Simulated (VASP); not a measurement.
A run of VASP 6.6.1:

File INCAR:

```
SYSTEM = In17P15
PREC     = Accurate       ! precision mode
ENCUT    = 520            ! plane-wave cutoff, eV
EDIFF    = 1E-7           ! SCF threshold, eV
ISMEAR   = 0              ! smearing method
SIGMA    = 0.02           ! smearing width, eV
LREAL    = Auto         
LASPH    = .True.         ! aspherical terms in the spheres
NELM     = 150            ! most SCF steps
ALGO     = Normal         ! electronic algorithm
ISIF     = 2              ! what is computed and relaxed
LWAVE    = .False.        ! write WAVECAR
LCHARG   = .False.        ! write CHGCAR
ISPIN    = 2              ! spin polarisation
MAGMOM   = 0.2 0 0 0 0 0 0 0 0 0.2 0 0.2 0 0 0 0.2 0.2 0 0 0 0 0 0 0 0 0 0 0 0 0 0 0 ! initial moments
LORBIT   = 11             ! projections on sites
GGA      = PE             ! functional
IBRION   = 2              ! ionic algorithm
NSW      = 65             ! ionic steps
EDIFFG   = -0.025         ! ionic threshold
NELECT   = 297.0        
NCORE    = 2
```

Contents of KPOINTS:

```
regular mesh
0
Gamma
  1 1 1
  0 0 0
```

Contents of POSCAR:

```
In17P15
1.0
   -5.9597880289      5.9597880289      5.9597880289
    5.9597880289     -5.9597880289      5.9597880289
    5.9597880289      5.9597880289     -5.9597880289
In P
17 15
Direct
    0.5311429070      0.5000000000      0.0000000000
    0.5003014566      0.7503014566      0.7521916302
    0.4978083698     -0.0018901736      0.4981098264
    0.7518901736      0.2496985434      0.0000000000
    0.5003014566      0.2521916302      0.2503014566
    0.7518901736      0.5000000000      0.7496985434
    0.7481098264      0.7478083698      0.4981098264
   -0.0003014566      0.0018901736      0.0000000000
    0.7481098264     -0.0018901736      0.2478083698
   -0.0311429070      0.2188570930      0.7188570930
   -0.0003014566      0.5000000000      0.5018901736
    0.2500000000      0.7811429070      0.0000000000
    0.0021916302      0.7503014566      0.2503014566
    0.2500000000      0.0018901736      0.7496985434
    0.2500000000      0.2496985434      0.5018901736
    0.2500000000      0.5000000000      0.2811429070
    0.2500000000      0.5000000000      0.0000000000
    0.2500000000      0.7506339604      0.7451566708
    0.2500000000      0.0000000000      0.5000000000
    0.5006339604      0.2451566708      0.0000000000
    0.2500000000      0.2451566708      0.2506339604
    0.5006339604      0.5000000000      0.7451566708
    0.5048433292      0.7548433292      0.5054772896
    0.7500000000      0.0000000000      0.0000000000
    0.5048433292      0.0054772896      0.2548433292
    0.7445227104      0.2493660396      0.7493660396
    0.7500000000      0.5000000000      0.5000000000
   -0.0048433292      0.7506339604      0.0000000000
    0.7554772896      0.7548433292      0.2548433292
   -0.0006339604     -0.0054772896      0.7493660396
   -0.0006339604      0.2493660396      0.4945227104
   -0.0048433292      0.5000000000      0.2506339604
```

Potentials or basis: VASP PAW PBE potentials, release 64 (In_d, P).

Run with:

```sh
$ cat potpaw_PBE.64/In_d/POTCAR potpaw_PBE.64/P/POTCAR > POTCAR
$ mpirun -np 4 vasp_gam > vasp.out
```

Hardware: 4 MPI ranks on Intel(R) Xeon(R) Platinum 8259CL CPU @ 2.50GHz (Skylake/Cascade Lake), with other jobs on the host.

Task: Estimate the wall time of this run.

Result: Run time: 19 min on 4 MPI ranks on Intel(R) Xeon(R) Platinum 8259CL CPU @ 2.50GHz (Skylake/Cascade Lake) (shared host), peak memory 0.48 GiB a rank. Counts: scf iterations 83, k points 1, ion steps 9.
